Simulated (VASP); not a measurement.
# Ag (Fm-3m) in VASP: single point with PBE+D4

Aim: the single point of Ag with PBE+D4.

Everything below comes from runs of VASP 6.6.1. Logs are shortened: lines on timing, memory, paths and dates and some standing lists are left out, and cuts for length are marked.

## Step 1: The cell of the first run

It takes space group Fm-3m (No. 225, cubic). The conventional cell has a = 4.060 Å, b = 4.060 Å, c = 4.060 Å, α = 90.00°, β = 90.00°, γ = 90.00°. Within 3.8 Å of Ag (site symmetry m-3m) lie 12 Ag at 2.87 Å.

## Step 2: Single point, PBE+D4

The input, INCAR:

```
PREC = Accurate ; ENCUT = 500
EDIFF = 1E-6 ; ISMEAR = 0
SIGMA = 0.1 ; LREAL = F
LASPH = T ; NELM = 120
ALGO = Normal ; ISIF = 2
LWAVE = F ; LCHARG = F
GGA = PE ; IVDW = 13
NBANDS = 12 ; GGA_COMPAT = F
```

The input, KPOINTS:

```
regular mesh
0
Gamma
  8 8 8
```

The input, POSCAR:

```
Ag
1.0
    0.0000000000      2.0300000000      2.0300000000
    2.0300000000      0.0000000000      2.0300000000
    2.0300000000      2.0300000000      0.0000000000
Ag
1
Direct
    0.0000000000      0.0000000000      0.0000000000
```

Potentials or basis: VASP PAW PBE potentials, release 64 (Ag).

The run is started by

```console
cat potpaw_PBE.64/Ag/POTCAR > POTCAR
mpirun -np 1 vasp_std > vasp.out
```

OUTCAR:

```text
PREC = Accurate
   ENCUT = 500
   EDIFF = 1E-6
   ISMEAR = 0
   LREAL = F
   LASPH = T
   NELM = 120
   ISIF = 2
   GGA = PE
   IVDW = 13

 ion  position               nearest neighbor table
   1  0.000  0.000  0.000-

  LATTYP: Found a face centered cubic cell.
 ALAT       =     4.0600000000

  Lattice vectors:

 A1 = (   0.0000000000,   2.0300000000,   2.0300000000)
 A2 = (   2.0300000000,   0.0000000000,   2.0300000000)
 A3 = (   2.0300000000,   2.0300000000,   0.0000000000)

Analysis of symmetry for initial positions (statically):
=====================================================================
 Subroutine PRICEL returns:
 Original cell was already a primitive cell.

 Routine SETGRP: Setting up the symmetry group for a
 face centered cubic supercell.

 Subroutine GETGRP returns: Found 48 space group operations
 (whereof 48 operations were pure point group operations)
 out of a pool of 48 trial point group operations.

The static configuration has the point symmetry O_h .

Analysis of symmetry for dynamics (positions and initial velocities):
=====================================================================
 Subroutine PRICEL returns:
 Original cell was already a primitive cell.

 Routine SETGRP: Setting up the symmetry group for a
 face centered cubic supercell.

 Subroutine GETGRP returns: Found 48 space group operations
 (whereof 48 operations were pure point group operations)
 out of a pool of 48 trial point group operations.

The dynamic configuration has the point symmetry O_h .

 Subroutine INISYM returns: Found 48 space group operations
 (whereof 48 operations are pure point group operations),
 and found     1 'primitive' translations

----------------------------------------------------------------------------------------

                                     Primitive cell

  volume of cell :      16.7309

  direct lattice vectors                    reciprocal lattice vectors
     0.000000000  2.030000000  2.030000000    -0.246305419  0.246305419  0.246305419
     2.030000000  0.000000000  2.030000000     0.246305419 -0.246305419  0.246305419
     2.030000000  2.030000000  0.000000000     0.246305419  0.246305419 -0.246305419

  length of vectors
     2.870853532  2.870853532  2.870853532     0.426613499  0.426613499  0.426613499

  position of ions in fractional coordinates (direct lattice)
     0.000000000  0.000000000  0.000000000

  ion indices of the primitive-cell ions
   primitive index   ion index
                 1           1

----------------------------------------------------------------------------------------

 KPOINTS: regular mesh

Automatic generation of k-mesh.
 Grid dimensions read from file:
 generate k-points for:    8    8    8

 Generating k-lattice:

  Cartesian coordinates                     Fractional coordinates (reciprocal lattice)
    -0.030788177  0.030788177  0.030788177     0.125000000  0.000000000  0.000000000
     0.030788177 -0.030788177  0.030788177     0.000000000  0.125000000  0.000000000
     0.030788177  0.030788177 -0.030788177     0.000000000  0.000000000  0.125000000

  Length of vectors
     0.053326687  0.053326687  0.053326687

  Shift w.r.t. Gamma in fractional coordinates (k-lattice)
     0.000000000  0.000000000  0.000000000

 Subroutine IBZKPT returns following result:
 ===========================================

 Found     29 irreducible k-points:

 Following reciprocal coordinates:
            Coordinates               Weight
  0.000000  0.000000  0.000000      1.000000
  0.125000  0.000000  0.000000      8.000000
  0.250000  0.000000  0.000000      8.000000
  0.375000  0.000000  0.000000      8.000000
  0.500000  0.000000  0.000000      4.000000
  0.125000  0.125000  0.000000      6.000000
[... 16 lines left out ...]
  0.500000  0.250000  0.125000     48.000000
 -0.375000  0.250000  0.125000     24.000000
 [... further k-points ...]
   k-points           NKPTS =     29   k-points in BZ     NKDIM =     29   number of bands    NBANDS=     12
   number of dos      NEDOS =    301   number of ions     NIONS =      1
   total plane-waves  NPLWV =  13824
   dimension x,y,z NGX =    24 NGY =   24 NGZ =   24
   dimension x,y,z NGXF=    48 NGYF=   48 NGZF=   48
   ions per type =               1
   NGX,Y,Z   is equivalent  to a cutoff of  13.90, 13.90, 13.90 a.u.
   NGXF,Y,Z  is equivalent  to a cutoff of  27.80, 27.80, 27.80 a.u.
 SYSTEM =  unknown system
   PREC   = accura    normal or accurate (medium, high low for compatibility)
   ISTART =      0    job   : 0-new  1-cont  2-samecut
   ICHARG =      2    charge: 1-file 2-atom 10-const
   ISPIN  =      1    spin polarized calculation?
   LNONCOLLINEAR =      F non collinear calculations
   LSORBIT =      F    spin-orbit coupling
   LASPH  =      T    aspherical Exc in radial PAW
   ENCUT  =  500.0 eV  36.75 Ry    6.06 a.u.   5.23  5.23  5.23*2*pi/ulx,y,z
   NELM   =    120;   NELMIN=  2; NELMDL= -5     # of ELM steps
   EDIFF  = 0.1E-05   stopping-criterion for ELM
   LREAL  =      F    real-space projection
   EDIFFG = 0.1E-04   stopping-criterion for IOM
   NSW    =      0    number of steps for IOM
   IBRION =     -1    ionic relax: 0-MD 1-quasi-New 2-CG
   NFREE  =      0    steps in history (QN), initial steepest desc. (CG)
   ISIF   =      2    stress and relaxation
   ISYM   =      2    0-nonsym 1-usesym 2-fastsym
   POTIM  = 0.5000    time-step for ionic-motion
   TEBEG  =    0.0;   TEEND  =   0.0 temperature during run
   PSTRESS=    0.0 pullay stress
   NELECT =      11.0000    total number of electrons
   NUPDOWN=      -1.0000    fix difference up-down
   EMIN   =  10.00;   EMAX   =-10.00  energy-range for DOS
   EFERMI =   0.00;   METHOD = LEGACY
   ISMEAR =     0;   SIGMA  =   0.10  broadening in eV -4-tet -1-fermi 0-gaus
   EFERMI_NEDOS =   21; number of points for ismear=-14 and -15
   IALGO  =     38    algorithm
   IMIX   =      4    mixing-type and parameters
     AMIX     =   0.40;   BMIX     =  1.00
     AMIX_MAG =   1.60;   BMIX_MAG =  1.00
  volume/ion in A,a.u.               =      16.73       112.91
  Fermi-wavevector in a.u.,A,eV,Ry     =   1.423529  2.690080 27.571324  2.026435
  Thomas-Fermi vector in A             =   2.544117
   LORBIT       =      0    0 simple, 1 ext, 2 COOP (PROOUT), +10 PAW based schemes
   GGA     = PE    functional components
   LHFCALC =     F    Hartree Fock is set to
   AEXX    =    0.0000 exact exchange contribution
   IVDW    =    13    specifies the selected vdW correction
   LEPSILON=     F    determine dielectric tensor
   LRPA    =     F    only Hartree local field effects (RPA)
 non-spin polarized calculation
 Gauss-broadening in eV      SIGMA  =   0.10
  energy-cutoff  :      500.00
  volume of cell :       16.73
 maximum number of plane-waves:       444
 NGX is ok and might be reduce to    24

 number of electron      11.0000000 magnetization

 Free energy of the ion-electron system (eV)
  ---------------------------------------------------
  ext. energy  EPLUGINS =         0.00000000
  ---------------------------------------------------
  free energy    TOTEN  =        -2.66547071 eV

  energy without entropy =       -2.66243684  energy(sigma->0) =       -2.66395377

 E-fermi :   8.5166     XC(G=0): -12.3219

 val. band max:        8.4420610983   @ k =   0.5000   0.2500   0.1250
 cond. band min:       8.9327378685   @ k =   0.5000   0.3750   0.1250
 fundamental gap:      0.4906767702
 Fermi energy:         8.5166260525

 k-point     1 :       0.0000    0.0000    0.0000
  band No.  band energies     occupation
      1       0.7886      2.00000
      2       3.8276      2.00000
      3       3.8276      2.00000
      4       3.8276      2.00000
      5       4.8978      2.00000
      6       4.8978      2.00000
      7      24.7614      0.00000
      8      28.4519      0.00000
      9      28.4519      0.00000
     10      28.4519      0.00000
     11      33.3035      0.00000
     12      34.5769      0.00000

 k-point     2 :       0.1250    0.0000    0.0000
  band No.  band energies     occupation
      1       1.2669      2.00000
      2       3.7355      2.00000
      3       3.9493      2.00000
      4       3.9493      2.00000
      5       4.8617      2.00000
      6       4.8617      2.00000
      7      24.3629      0.00000
      8      25.9431      0.00000
      9      28.6507      0.00000
     10      28.6507      0.00000
     11      32.3942      0.00000
     12      33.8500      0.00000

 k-point     3 :       0.2500    0.0000    0.0000
  band No.  band energies     occupation
      1       2.1889      2.00000
      2       4.0339      2.00000
      3       4.0339      2.00000
      4       4.0631      2.00000
      5       5.0249      2.00000
      6       5.0249      2.00000
      7      19.9868      0.00000
      8      25.3788      0.00000
      9      28.5959      0.00000
     10      28.5959      0.00000
     11      31.8016      0.00000
     12      32.2115      0.00000
[... 286 lines left out ...]
 k-point    23 :       0.5000    0.2500    0.1250
  band No.  band energies     occupation
      1       2.9208      2.00000
      2       3.5064      2.00000
      3       3.8559      2.00000
      4       4.6292      2.00000
      5       5.4204      2.00000
      6       8.4421      1.70835
      7      16.1787      0.00000
      8      20.6266      0.00000
      9      22.9558      0.00000
     10      27.9712      0.00000
     11      31.4866      0.00000
     12      35.0356      0.00000

 k-point    24 :      -0.3750    0.2500    0.1250
  band No.  band energies     occupation
      1       2.8634      2.00000
      2       3.3574      2.00000
      3       4.2671      2.00000
      4       4.4470      2.00000
      5       5.6415      2.00000
      6      11.0089      0.00000
      7      12.7466      0.00000
      8      21.2876      0.00000
      9      21.4095      0.00000
     10      27.3481      0.00000
     11      32.1930      0.00000
     12      36.2362      0.00000

 [... further k-points ...]

------------------------ aborting loop because EDIFF is reached ----------------------------------------

  DFT-D4 for vdW energy calculation

  Edisp (eV):   -0.57797

  FORCE on cell =-STRESS in cart. coord.  units (eV):
  Direction    XX          YY          ZZ          XY          YZ          ZX
  --------------------------------------------------------------------------------------
  -------------------------------------------------------------------------------------
  Total       0.24703     0.24703     0.24703    -0.00000     0.00000    -0.00000
  in kB      23.65604    23.65604    23.65604    -0.00000     0.00000    -0.00000
  external pressure =       23.66 kB  Pullay stress =        0.00 kB

 VOLUME and BASIS-vectors are now :
 -----------------------------------------------------------------------------
  energy-cutoff  :      500.00
  volume of cell :       16.73
      direct lattice vectors                 reciprocal lattice vectors
     0.000000000  2.030000000  2.030000000    -0.246305419  0.246305419  0.246305419
     2.030000000  0.000000000  2.030000000     0.246305419 -0.246305419  0.246305419
     2.030000000  2.030000000  0.000000000     0.246305419  0.246305419 -0.246305419

 POSITION                                       TOTAL-FORCE (eV/Angst)
 -----------------------------------------------------------------------------------
      0.00000      0.00000      0.00000         0.000000     -0.000000      0.000000
 -----------------------------------------------------------------------------------
    total drift:                               -0.000000      0.000000     -0.000000

  FREE ENERGIE OF THE ION-ELECTRON SYSTEM (eV)
  ---------------------------------------------------
  free  energy   TOTEN  =        -3.2434422079 eV

  energy  without entropy=       -3.2404083386  energy(sigma->0) =       -3.24192527
```

Run time: 6.3 s. Hardware: 1 thread of Intel Xeon 8481C, shared host; peak memory 0.14 GiB.

What came out:

```
Free energy                : -3.2434 eV
Pressure                   : 2.4 GPa
Band gap on the k mesh     : zero (an odd number of electrons rules out a gap without spin polarisation)
Dispersion energy per atom : -0.578 eV
```

The gap in the log of VASP goes by the Fermi energy; the results here count the filled bands.